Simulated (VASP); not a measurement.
# IrO (F-43m) in VASP: further runs

The runs below take IrO through single point, with PBE.

Program: VASP 6.6.1. These are calculated values, not measurements. Logs are shortened: lines on timing, memory, paths and dates and some standing lists are left out, and cuts for length are marked.

## 1. The cell of the first run

Symmetry: F-43m, No. 216, cubic system. Conventional cell: a = 5.068 Å, b = 5.068 Å, c = 5.068 Å, α = 90.00°, β = 90.00°, γ = 90.00°. Ir (site symmetry -43m) has 4 O at 2.19 Å within 2.9 Å. O (site symmetry -43m) has 4 Ir at 2.19 Å within 2.9 Å.

## 2. Single point, PBE

File INCAR:

```
ALGO = Normal
EDIFF = 1E-7
ENCUT = 520
GGA = PE
ISIF = 2
ISMEAR = 0
LASPH = T
LCHARG = F
LREAL = F
LWAVE = F
NBANDS = 14
NELM = 100
PREC = Accurate
SIGMA = 0.1
```

File KPOINTS:

```
k-points
0
Gamma
  16 16 16
```

File POSCAR:

```
IrO
1.0
    0.0000000000      2.5341682273      2.5341682273
    2.5341682273      0.0000000000      2.5341682273
    2.5341682273      2.5341682273      0.0000000000
Ir O
1 1
Direct
    0.0000000000      0.0000000000      0.0000000000
    0.2500000000      0.2500000000      0.2500000000
```

Potentials or basis: VASP PAW PBE potentials, release 64 (Ir, O).

On the command line:

```
$ cat potpaw_PBE.64/Ir/POTCAR potpaw_PBE.64/O/POTCAR > POTCAR
$ mpirun -np 1 vasp_std > vasp.out
```

OUTCAR:

```text
EDIFF = 1E-7
   ENCUT = 520
   GGA = PE
   ISIF = 2
   ISMEAR = 0
   LASPH = T
   LREAL = F
   NELM = 100
   PREC = Accurate

 ion  position               nearest neighbor table
   1  0.000  0.000  0.000-   2 2.19   2 2.19   2 2.19   2 2.19
   2  0.250  0.250  0.250-   1 2.19   1 2.19   1 2.19   1 2.19

  LATTYP: Found a face centered cubic cell.
 ALAT       =     5.0683364546

  Lattice vectors:

 A1 = (   0.0000000000,   2.5341682273,   2.5341682273)
 A2 = (   2.5341682273,   0.0000000000,   2.5341682273)
 A3 = (   2.5341682273,   2.5341682273,   0.0000000000)

Analysis of symmetry for initial positions (statically):
=====================================================================
 Subroutine PRICEL returns:
 Original cell was already a primitive cell.

 Routine SETGRP: Setting up the symmetry group for a
 face centered cubic supercell.

 Subroutine GETGRP returns: Found 24 space group operations
 (whereof 24 operations were pure point group operations)
 out of a pool of 48 trial point group operations.

The static configuration has the point symmetry T_d .

Analysis of symmetry for dynamics (positions and initial velocities):
=====================================================================
 Subroutine PRICEL returns:
 Original cell was already a primitive cell.

 Routine SETGRP: Setting up the symmetry group for a
 face centered cubic supercell.

 Subroutine GETGRP returns: Found 24 space group operations
 (whereof 24 operations were pure point group operations)
 out of a pool of 48 trial point group operations.

The dynamic configuration has the point symmetry T_d .

 Subroutine INISYM returns: Found 24 space group operations
 (whereof 24 operations are pure point group operations),
 and found     1 'primitive' translations

----------------------------------------------------------------------------------------

                                     Primitive cell

  volume of cell :      32.5489

  direct lattice vectors                    reciprocal lattice vectors
     0.000000000  2.534168227  2.534168227    -0.197303397  0.197303397  0.197303397
     2.534168227  0.000000000  2.534168227     0.197303397 -0.197303397  0.197303397
     2.534168227  2.534168227  0.000000000     0.197303397  0.197303397 -0.197303397

  length of vectors
     3.583855076  3.583855076  3.583855076     0.341739508  0.341739508  0.341739508

  position of ions in fractional coordinates (direct lattice)
     0.000000000  0.000000000  0.000000000
     0.250000000  0.250000000  0.250000000

  ion indices of the primitive-cell ions
   primitive index   ion index
                 1           1
                 2           2

----------------------------------------------------------------------------------------

 KPOINTS: k-points

Automatic generation of k-mesh.
 Grid dimensions read from file:
 generate k-points for:   16   16   16

 Generating k-lattice:

  Cartesian coordinates                     Fractional coordinates (reciprocal lattice)
    -0.012331462  0.012331462  0.012331462     0.062500000  0.000000000  0.000000000
     0.012331462 -0.012331462  0.012331462     0.000000000  0.062500000  0.000000000
     0.012331462  0.012331462 -0.012331462     0.000000000  0.000000000  0.062500000

  Length of vectors
     0.021358719  0.021358719  0.021358719

  Shift w.r.t. Gamma in fractional coordinates (k-lattice)
     0.000000000  0.000000000  0.000000000

 Subroutine IBZKPT returns following result:
 ===========================================

 Found    145 irreducible k-points:

 Following reciprocal coordinates:
            Coordinates               Weight
  0.000000  0.000000  0.000000      1.000000
  0.062500  0.000000  0.000000      8.000000
  0.125000  0.000000  0.000000      8.000000
  0.187500  0.000000  0.000000      8.000000
  0.250000  0.000000  0.000000      8.000000
  0.312500  0.000000  0.000000      8.000000
[... 16 lines left out ...]
 -0.125000  0.062500  0.000000     24.000000
 -0.062500  0.062500  0.000000     12.000000
 [... further k-points ...]
   k-points           NKPTS =    145   k-points in BZ     NKDIM =    145   number of bands    NBANDS=     14
   number of dos      NEDOS =    301   number of ions     NIONS =      2
   total plane-waves  NPLWV =  21952
   dimension x,y,z NGX =    28 NGY =   28 NGZ =   28
   dimension x,y,z NGXF=    56 NGYF=   56 NGZF=   56
   ions per type =               1   1
   NGX,Y,Z   is equivalent  to a cutoff of  12.99, 12.99, 12.99 a.u.
   NGXF,Y,Z  is equivalent  to a cutoff of  25.98, 25.98, 25.98 a.u.
 SYSTEM =  unknown system
   PREC   = accura    normal or accurate (medium, high low for compatibility)
   ISTART =      0    job   : 0-new  1-cont  2-samecut
   ICHARG =      2    charge: 1-file 2-atom 10-const
   ISPIN  =      1    spin polarized calculation?
   LNONCOLLINEAR =      F non collinear calculations
   LSORBIT =      F    spin-orbit coupling
   LASPH  =      T    aspherical Exc in radial PAW
[... 24 lines left out ...]
  Fermi-wavevector in a.u.,A,eV,Ry     =   1.264522  2.389601 21.755941  1.599017
  Thomas-Fermi vector in A             =   2.397823
   LORBIT       =      0    0 simple, 1 ext, 2 COOP (PROOUT), +10 PAW based schemes
   GGA     = PE    functional components
   LHFCALC =     F    Hartree Fock is set to
   AEXX    =    0.0000 exact exchange contribution
   IVDW    =     0    specifies the selected vdW correction
   LEPSILON=     F    determine dielectric tensor
   LRPA    =     F    only Hartree local field effects (RPA)
 non-spin polarized calculation
 Gauss-broadening in eV      SIGMA  =   0.10
  energy-cutoff  :      520.00
  volume of cell :       32.55
 maximum number of plane-waves:       899
   NGX = 13   NGY = 13   NGZ = 13

 number of electron      14.9999997 magnetization

 Free energy of the ion-electron system (eV)
  ---------------------------------------------------
  ext. energy  EPLUGINS =         0.00000000
  ---------------------------------------------------
  free energy    TOTEN  =       -12.06083522 eV

  energy without entropy =      -12.04836388  energy(sigma->0) =      -12.05459955

 E-fermi :   4.0596     XC(G=0): -10.7706

 val. band max:        4.0339361142   @ k =  -0.2500   0.1875   0.0000
 cond. band min:       4.0644639338   @ k =   0.2500   0.1875   0.0000
 fundamental gap:      0.0305278196
 Fermi energy:         4.0596017910

 k-point     1 :       0.0000    0.0000    0.0000
  band No.  band energies     occupation
      1     -15.7979      2.00000
      2      -2.3365      2.00000
      3      -2.3365      2.00000
      4      -2.3365      2.00000
      5       2.0307      2.00000
      6       2.4371      2.00000
      7       2.4371      2.00000
      8       5.3698      0.00000
      9       5.3698      0.00000
     10       5.3698      0.00000
     11      16.3508      0.00000
     12      16.3508      0.00000
     13      16.3508      0.00000
     14      20.2222      0.00000

 k-point     2 :       0.0625    0.0000    0.0000
  band No.  band energies     occupation
      1     -15.7861      2.00000
      2      -2.3803      2.00000
      3      -2.3197      2.00000
      4      -2.3197      2.00000
      5       2.1839      2.00000
      6       2.4243      2.00000
      7       2.4243      2.00000
      8       5.2947      0.00000
      9       5.3613      0.00000
     10       5.3613      0.00000
     11      15.8043      0.00000
     12      16.3907      0.00000
     13      16.3907      0.00000
     14      20.2615      0.00000

 k-point     3 :       0.1250    0.0000    0.0000
  band No.  band energies     occupation
      1     -15.7527      2.00000
      2      -2.4815      2.00000
      3      -2.2727      2.00000
      4      -2.2727      2.00000
      5       2.3952      2.00000
      6       2.3952      2.00000
      7       2.5988      2.00000
      8       5.0870      0.00000
      9       5.3283      0.00000
     10       5.3283      0.00000
     11      14.6388      0.00000
     12      16.4972      0.00000
     13      16.4972      0.00000
     14      19.9434      0.00000
[... 324 lines left out ...]
 k-point    23 :      -0.1250    0.0625    0.0000
  band No.  band energies     occupation
      1     -15.7285      2.00000
      2      -2.5461      2.00000
      3      -2.2487      2.00000
      4      -2.2192      2.00000
      5       2.3087      2.00000
      6       2.4460      2.00000
      7       2.8904      2.00000
      8       4.9445      0.00000
      9       5.2353      0.00000
     10       5.3516      0.00000
     11      14.2023      0.00000
     12      15.8794      0.00000
     13      16.9094      0.00000
     14      19.9064      0.00000

 k-point    24 :      -0.0625    0.0625    0.0000
  band No.  band energies     occupation
      1     -15.7672      2.00000
      2      -2.4479      2.00000
      3      -2.2990      2.00000
      4      -2.2802      2.00000
      5       2.3682      2.00000
      6       2.4220      2.00000
      7       2.4454      2.00000
      8       5.1920      0.00000
      9       5.2980      0.00000
     10       5.3726      0.00000
     11      15.2631      0.00000
     12      16.0650      0.00000
     13      16.6319      0.00000
     14      20.1491      0.00000

 [... further k-points ...]
[... 5 lines left out ...]
  --------------------------------------------------------------------------------------
  -------------------------------------------------------------------------------------
  Total       -4.1643459     -4.1643459     -4.1643459      0.0000000      0.0000000      0.0000000
  in kB     -204.9845168   -204.9845168   -204.9845168      0.0000000      0.0000000      0.0000000
  external PRESSURE =    -204.9845168 kB  Pullay stress =       0.0000000 kB

 VOLUME and BASIS-vectors are now :
 -----------------------------------------------------------------------------
  energy-cutoff  :      520.00
  volume of cell :       32.55
      direct lattice vectors                 reciprocal lattice vectors
     0.000000000  2.534168227  2.534168227    -0.197303397  0.197303397  0.197303397
     2.534168227  0.000000000  2.534168227     0.197303397 -0.197303397  0.197303397
     2.534168227  2.534168227  0.000000000     0.197303397  0.197303397 -0.197303397

 POSITION                                       TOTAL-FORCE (eV/Angst)
 -----------------------------------------------------------------------------------
      0.00000      0.00000      0.00000         0.000000      0.000000      0.000000
      1.26708      1.26708      1.26708        -0.000000     -0.000000     -0.000000
 -----------------------------------------------------------------------------------
    total drift:                               -0.000000     -0.000000     -0.000000

  FREE ENERGIE OF THE ION-ELECTRON SYSTEM (eV)
  ---------------------------------------------------
  free  energy   TOTEN  =       -12.0608352213 eV

  energy  without entropy=      -12.0483638848  energy(sigma->0) =      -12.05459955
```

It took 30 s on 1 thread of Intel Xeon 6975P-C (Granite Rapids), shared host; peak memory 0.21 GiB.

What came out:

* Free energy: -12.0608 eV
* Pressure: -20.5 GPa

Caveat: spin-orbit coupling is left out, which moves the levels of the heavy elements; an odd number of electrons without spin polarisation forces a metal; a magnetic or distorted state may lie lower.

## 3. Single point, PBE

This run uses another cell than the first one, of 17.63 Å³/atom, 1.083 times its volume.

File INCAR:

```
SYSTEM = IrO
ALGO = Normal
EDIFF = 1E-6
ENCUT = 520
GGA = PE
ISIF = 2
ISMEAR = 0
LASPH = .TRUE.
LCHARG = .TRUE.
LELF = .TRUE.
LREAL = .FALSE.
LVHAR = .TRUE.
LWAVE = .FALSE.
NBANDS = 14
NELM = 80
PREC = Accurate
SIGMA = 0.1
```

File KPOINTS:

```
k-points
0
G
  16 16 16
  0 0 0
```

File POSCAR:

```
IrO
1.0
    0.0000000000      2.6026921985      2.6026921985
    2.6026921985      0.0000000000      2.6026921985
    2.6026921985      2.6026921985      0.0000000000
Ir O
1 1
Direct
    0.0000000000      0.0000000000      0.0000000000
    0.2500000000      0.2500000000      0.2500000000
```

Potentials or basis: VASP PAW PBE potentials, release 64 (Ir, O).

On the command line:

```
$ cat potpaw_PBE.64/Ir/POTCAR potpaw_PBE.64/O/POTCAR > POTCAR
$ mpirun -np 1 vasp_std > vasp.out
```

It took 28 s on 1 thread of Intel Xeon 6975P-C (Granite Rapids), shared host; peak memory 0.21 GiB.

It converged, with:

```
Free energy : -11.6792 eV
Pressure    : -24.4 GPa
```

Levels at points of the mesh, in eV from the Fermi level:
```tsv
k point	band 4	band 5	band 6	band 7	band 8	band 9	band 10	band 11
(0.00, 0.00, 0.00)	-5.75	-1.85	-1.40	-1.40	1.19	1.19	1.19	11.94
(0.50, 0.00, 0.00)	-5.41	-1.39	-1.18	-1.18	0.44	0.44	2.87	5.11
(0.50, 0.50, 0.00)	-4.84	-2.08	-1.09	-0.89	-0.21	-0.21	5.18	5.26
```

Caveat: spin-orbit coupling is left out, which moves the levels of the heavy elements; an odd number of electrons without spin polarisation forces a metal; a magnetic or distorted state may lie lower.

## 4. Single point, PBE, collinear spin, antiferromagnetic start

File INCAR:

```
PREC     = Accurate       # precision mode
ENCUT    = 520            # plane-wave cutoff, eV
EDIFF    = 1E-6           # SCF threshold, eV
ISMEAR   = 0              # smearing method
SIGMA    = 0.1            # smearing width, eV
LREAL    = F              # projectors in reciprocal space
LASPH    = T              # aspherical terms in the spheres
NELM     = 150            # most SCF steps
ALGO     = Normal         # electronic algorithm
ISIF     = 2              # what is computed and relaxed
LWAVE    = F              # write WAVECAR
LCHARG   = F              # write CHGCAR
ISPIN    = 2              # spin polarisation
MAGMOM   = 1 -1 0 0       # initial moments
LORBIT   = 11             # projections on sites
LMAXMIX  = 4              # l up to which the mixer works
GGA      = PE             # functional
NBANDS   = 27             # bands
LUSENCCL = F
```

File KPOINTS:

```
regular mesh
0
Gamma
  16 16 8
```

File POSCAR:

```
IrO
1.0
    0.0000000000      2.3847436051      2.3847436051
    2.3847436051      0.0000000000      2.3847436051
    4.7694872102      4.7694872102      0.0000000000
Ir O
2 2
Direct
    0.0000000000      0.0000000000      0.0000000000
    0.0000000000      0.0000000000      0.5000000000
    0.2500000000      0.2500000000      0.1250000000
    0.2500000000      0.2500000000      0.6250000000
```

On the command line:

```
$ cat potpaw_PBE.64/Ir/POTCAR potpaw_PBE.64/O/POTCAR > POTCAR
$ mpirun -np 1 vasp_std > vasp.out
```

Run time: 18 min. Hardware: 1 × NVIDIA H100 80GB with 1 thread of AMD EPYC 7R13 (Zen 3), shared host; peak memory 1.6 GiB.

Results (log left out):

- Free energy: -24.9138 eV
- Pressure: 1.1 GPa
- Band gap on the k mesh: zero (filled and empty bands overlap)
- Net moment: 0.00 μB per cell
- Valence electrons inside the program's atomic spheres: Ir 7.96; O 4.92

Levels at points of the mesh, in eV from the Fermi level:
Spin up:
```tsv
k point	band 13	band 14	band 15	band 16	band 17	band 18
(0.00, 0.00, 0.00)	-1.91	-1.91	0.45	0.45	1.60	1.60
(0.50, 0.00, 0.00)	-1.74	-1.42	-0.48	-0.48	0.45	0.45
(0.00, 0.00, 0.50)	-0.79	-0.79	0.81	0.81	1.32	1.32
(0.50, 0.00, 0.50)	-1.79	-1.79	0.18	0.18	0.26	0.26
```
Spin down:
```
           k point  band 11  band 12  band 13  band 14  band 15  band 16  band 17  band 18  band 19  band 20
(0.00, 0.00, 0.00)    -2.27    -2.14    -1.91    -1.91     0.45     0.45     1.60     1.60     1.60     3.17
(0.50, 0.00, 0.00)    -1.91    -1.91    -1.74    -1.42    -0.48    -0.48     0.45     0.45     3.17     5.67
(0.00, 0.00, 0.50)    -2.36    -2.36    -0.79    -0.79     0.81     0.81     1.32     1.32     1.32     1.32
(0.50, 0.00, 0.50)    -1.86    -1.86    -1.79    -1.79     0.18     0.18     0.26     0.26     4.35     4.35
```

Caveat: spin-orbit coupling is left out, which moves the levels of the heavy elements.

## 5. Single point, PBE

This run uses another cell than the first one, of 13.56 Å³/atom, 0.833 times its volume.

File INCAR:

```
SYSTEM = IrO
PREC = Accurate
ENCUT = 600
EDIFF = 1E-6
ISMEAR = 0
SIGMA = 0.1
LREAL = .False.
LASPH = .True.
NELM = 120
ALGO = Normal
ISIF = 2
LWAVE = .False.
LCHARG = .False.
GGA = PE
NBANDS = 18
GGA_COMPAT = .False.
```

File KPOINTS:

```
regular mesh
0
Gamma
  8 8 8
  0 0 0
```

File POSCAR:

```
IrO
1.0
    0.0000000000      2.3847436051      2.3847436051
    2.3847436051      0.0000000000      2.3847436051
    2.3847436051      2.3847436051      0.0000000000
Ir O
1 1
Direct
    0.0000000000      0.0000000000      0.0000000000
    0.2500000000      0.2500000000      0.2500000000
```

Potentials or basis: VASP PAW PBE potentials, release 64 (Ir_sv_GW, O).

On the command line:

```
$ cat potpaw_PBE.64/Ir_sv_GW/POTCAR potpaw_PBE.64/O/POTCAR > POTCAR
$ mpirun -np 1 vasp_std > vasp.out
```

It took 18 s on 1 thread of Intel Xeon Platinum 8375C at 2.90GHz (Ice Lake), shared host; peak memory 0.17 GiB.

It converged, with:

| Item | Value |
| --- | --- |
| Free energy | -13.0444 eV |
| Pressure | -0.5 GPa |

Levels at points of the mesh, in eV from the Fermi level:
| k point | band 9 | band 10 | band 11 | band 12 | band 13 | band 14 |
| --- | --- | --- | --- | --- | --- | --- |
| (0.00, 0.00, 0.00) | -2.50 | -2.24 | -2.24 | 1.62 | 1.62 | 1.62 |
| (0.50, 0.00, 0.00) | -2.12 | -1.89 | -1.89 | 0.47 | 0.47 | 3.17 |
| (0.50, 0.50, 0.00) | -3.36 | -1.72 | -1.39 | -0.45 | -0.45 | 6.09 |

Caveat: spin-orbit coupling is left out, which moves the levels of the heavy elements; an odd number of electrons without spin polarisation forces a metal; a magnetic or distorted state may lie lower.

## 6. Single point, PBE

This run uses another cell than the first one, of 13.56 Å³/atom, 0.833 times its volume.

File INCAR:

```
SYSTEM = IrO
ALGO     = Normal         ! electronic algorithm
EDIFF    = 1E-6           ! SCF threshold, eV
ENCUT    = 600            ! plane-wave cutoff, eV
GGA      = PE             ! functional
GGA_COMPAT= .FALSE.      
ISIF     = 2              ! what is computed and relaxed
ISMEAR   = 0              ! smearing method
LASPH    = .TRUE.         ! aspherical terms in the spheres
LCHARG   = .TRUE.         ! write CHGCAR
LELF     = .TRUE.         ! ELF
LREAL    = .FALSE.        ! projectors in reciprocal space
LVHAR    = .TRUE.       
LWAVE    = .FALSE.        ! write WAVECAR
NBANDS   = 18             ! bands
NELM     = 120            ! most SCF steps
PREC     = Accurate       ! precision mode
SIGMA    = 0.1            ! smearing width, eV
```

File KPOINTS:

```
k-points
0
G
  16 16 16
  0 0 0
```

POSCAR is that of step 5.

Potentials or basis: VASP PAW PBE potentials, release 64 (Ir_sv_GW, O).

On the command line:

```
$ cat potpaw_PBE.64/Ir_sv_GW/POTCAR potpaw_PBE.64/O/POTCAR > POTCAR
$ mpirun -np 1 vasp_std > vasp.out
```

Wall time 40 s (1 thread of Intel Xeon Platinum 8559C (Emerald Rapids), shared host); peak memory 0.23 GiB.

Results (log left out):

```
Free energy : -13.0367 eV
Pressure    : -0.5 GPa
```

Levels at points of the mesh, in eV from the Fermi level:
```tsv
k point	band 9	band 10	band 11	band 12	band 13	band 14
(0.00, 0.00, 0.00)	-2.52	-2.27	-2.27	1.59	1.59	1.59
(0.50, 0.00, 0.00)	-2.14	-1.91	-1.91	0.44	0.44	3.15
(0.50, 0.50, 0.00)	-3.38	-1.75	-1.42	-0.48	-0.48	6.07
```

Caveat: spin-orbit coupling is left out, which moves the levels of the heavy elements; an odd number of electrons without spin polarisation forces a metal; a magnetic or distorted state may lie lower.

## 7. Summary

```csv
potentials or basis,spin,cell,k mesh,cutoff (eV),second run,gap on the mesh (eV),pressure (GPa)
"VASP PAW PBE potentials, release 64 (Ir, O)",off,"a = 3.584 Å, angles 60.0°, 2 atoms",16 × 16 × 16,520,-,none,-20.5
"VASP PAW PBE potentials, release 64 (Ir, O)",off,"a = 3.681 Å, angles 60.0°, 2 atoms",16 × 16 × 16,520,-,none,-24.4
"VASP PAW PBE potentials, release 64 (Ir, O)","collinear, antiferromagnetic start","a = 3.373, b = 3.373, c = 6.745 Å, angles 60.0°, 4 atoms",16 × 16 × 8,520,-,none,1.1
"VASP PAW PBE potentials, release 64 (Ir_sv_GW, O)",off,"a = 3.373 Å, angles 60.0°, 2 atoms",8 × 8 × 8,600,valence_matched,none,-0.5
"VASP PAW PBE potentials, release 64 (Ir_sv_GW, O)",off,"a = 3.373 Å, angles 60.0°, 2 atoms",16 × 16 × 16,600,valence_matched,none,-0.5
```

Alike in all rows: task single point; level PBE; smearing gaussian 0.1 eV.

Caveats: spin-orbit coupling is left out, which moves the levels of the heavy elements; an odd number of electrons without spin polarisation forces a metal (some runs); a magnetic or distorted state may lie lower (some runs).

Absolute energies hang on the potentials; compare differences alone.
